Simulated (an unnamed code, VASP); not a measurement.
# One calculation of WSe3, two programs

The input INCAR:

```
SYSTEM = WSe3
ALGO = Normal ; EDIFF = 1E-6
EDIFFG = -0.01 ; ENCUT = 600
GGA = PE ; IBRION = 2
ISIF = 3 ; ISMEAR = 0
LASPH = .TRUE. ; LCHARG = .FALSE.
LREAL = .FALSE. ; LWAVE = .FALSE.
NELM = 60 ; NSW = 100
PREC = Accurate ; SIGMA = 0.1
```

KPOINTS

```
k-points
0
G
  12 12 12
  0 0 0
```

The input POSCAR:

```
WSe3
1.0
    4.2005331457      0.0000000000      0.0000000000
    0.0000000000      4.2005331457      0.0000000000
    0.0000000000      0.0000000000      4.2005331457
W Se
1 3
Direct
    0.0000000000      0.0000000000      0.0000000000
    0.0000000000      0.5000000000      0.5000000000
    0.5000000000      0.0000000000      0.5000000000
    0.5000000000      0.5000000000      0.0000000000
```

Input for the unnamed code:

```yaml
crystal:
  lattice:
    - [4.2005331457, 0.0, 0.0]
    - [0.0, 4.2005331457, 0.0]
    - [0.0, 0.0, 4.2005331457]
  atoms:
    - { symbol: W, position: [0.0, 0.0, 0.0] }
    - { symbol: Se, position: [0.0, 0.5, 0.5] }
    - { symbol: Se, position: [0.5, 0.0, 0.5] }
    - { symbol: Se, position: [0.5, 0.5, 0.0] }
basis:
  ecutwfc: 420
kpoints:
  mp_grid: { grid: [12, 12, 12] }
hamiltonian:
  xc: pbe
scf:
  occupations: { method: gaussian, width: 0.1 }
output:
  forces: true
  stress: true
  eigenvalues: true
relax:
  adjacent_minimum: "off"
  f_tol: 0.01
  max_steps: 80
  cell: { stress_tol: 0.05 }
```

Alike in both runs: task relaxation of cell and atoms; functional PBE; k mesh 12 × 12 × 12; occupations gaussian, width 0.1 eV; no spin polarisation.

|  | VASP | unnamed code |
| --- | --- | --- |
| version | VASP 6.6.1 | unnamed code |
| potentials or method | VASP PAW PBE potentials, release 64 (W_sv, Se) | scalar-relativistic, plane waves, PAW |
| plane-wave cutoff (eV) | 600 | 420 |
| valence electrons in the cell | 32 | 62 |

|  | VASP | unnamed code | unnamed code less VASP |
| --- | --- | --- | --- |
| gap on the k mesh at the Fermi level, each at its own relaxed structure (eV) | none | none | - |
| relaxed volume (Å³/atom) | 18.49 | 18.47 | -0.020 |
| relaxed length of the cell vector where the two differ most in proportion (Å) | 4.198 | 4.196 | -0.0015 |

A gap of «none» marks a metal or a gap that the smearing closes. VASP's potentials hold 32 valence electrons a cell and the unnamed code's 62, so a difference there can come from the potentials and not from the codes.

Spin-orbit coupling is off throughout.

Run times:

- unnamed code: 62 s of wall time on 1 thread of an Arm Neoverse V1, started by `dft run input.yaml --threads 1 --pin off --max-ram 2560MiB --backend cpu --events-out ev --progress --plain --runs-dir out`.

Each run was timed once on a shared host, so it is rough. The unnamed code's time covers its whole relaxation, of 4 steps. The unnamed code was a development build.
